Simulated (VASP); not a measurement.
Write the native input for VASP 6.6.1 that does the following.

| Property | Result |
| --- | --- |
| Task | single point |
| Functional | PBE |
| Potentials or basis | VASP PAW PBE potentials, release 64 (Sr_sv, Cl) |
| Cutoff | 520 eV |
| k mesh | 2 × 2 × 1, shifted |
| Occupations | fermi-dirac, width 0.0388 eV |
| Spin | no spin polarisation |
| Dipole correction | no |
| Further INCAR settings | LREAL = Auto; ALGO = Normal; EDIFF = 1e-06; NBANDS = 87 |

The structure of SrCl2 lies in POSCAR:

```
SrCl2
1.0
    6.9941596386      3.4970798193     -3.4970798193
    3.4970798193      6.9941596386      3.4970798193
    6.9941596386     -3.4970798193      3.4970798193
Sr Cl
6 12
Direct
    0.4981734066     -0.0033028509      0.4938856387
    0.8325028501      0.3290547331      0.4897512606
    0.0075428409     -0.0169093462      0.0124101400
    0.3336409882      0.3264774399      0.0043858021
    0.6647441685      0.6844655514     -0.0031206751
    0.1516617275      0.6705224896      0.5151204986
    0.4709634900      0.3383296144      0.6282816989
    0.7746697168      0.6907075212      0.6356001621
    0.9281793194      0.3305010827      0.1474254311
    0.2848826168      0.6874770163      0.1183739781
    0.6510573205     -0.0210439387      0.1196534742
    0.1265896899      0.9975949021      0.6094505588
    0.3729419213      1.0099373904      0.8672358530
    0.7107949952      0.3419345268      0.8777968072
    0.8823245134     -0.0146047567      0.3671910040
    0.1969871394      0.3390134230      0.3858535749
    0.5374051867      0.6759523532      0.3665336699
    0.0922063121      0.6481560189      0.8458747449
```

This cell differs from its parent crystal: dynamics (nvt nose hoover) at 450 K, volume x 1.01, from the last frame before.

One way to write it, as run:

INCAR

```
ALGO = Normal
EDIFF = 1E-6
ENCUT = 520
GGA = PE
ISIF = 2
ISMEAR = -1
LASPH = T
LCHARG = F
LREAL = Auto
LWAVE = F
NBANDS = 87
NELM = 100
PREC = Accurate
SIGMA = 0.0388
```

KPOINTS

```
Automatic mesh
0
Gamma
  2 2 1
  0.5 0.5 0
```

Potentials or basis: VASP PAW PBE potentials, release 64 (Sr_sv, Cl).

The run is started by

```console
$ cat potpaw_PBE.64/Sr_sv/POTCAR potpaw_PBE.64/Cl/POTCAR > POTCAR
$ mpirun -np 1 vasp_std > vasp.out
```

Results of the run:

```yaml
Pressure: 1.6 GPa
Largest_force: 1.406 eV/Å
Band_gap_on_the_k_mesh: 5.61 eV (least direct gap 5.67 eV)
```

Caveat: the k points lie up to 0.77 Å⁻¹ apart; the atoms stand as in a frame of molecular dynamics; a shifted mesh leaves out Γ, where band edges can lie; forces of over 1 eV/Å act on the atoms, so gaps and moduli don't describe the material at rest.

Run time: 2.6 min on 1 thread of AMD EPYC 9R45 96-Core Processor (Zen 5) (shared host), peak memory 0.57 GiB.
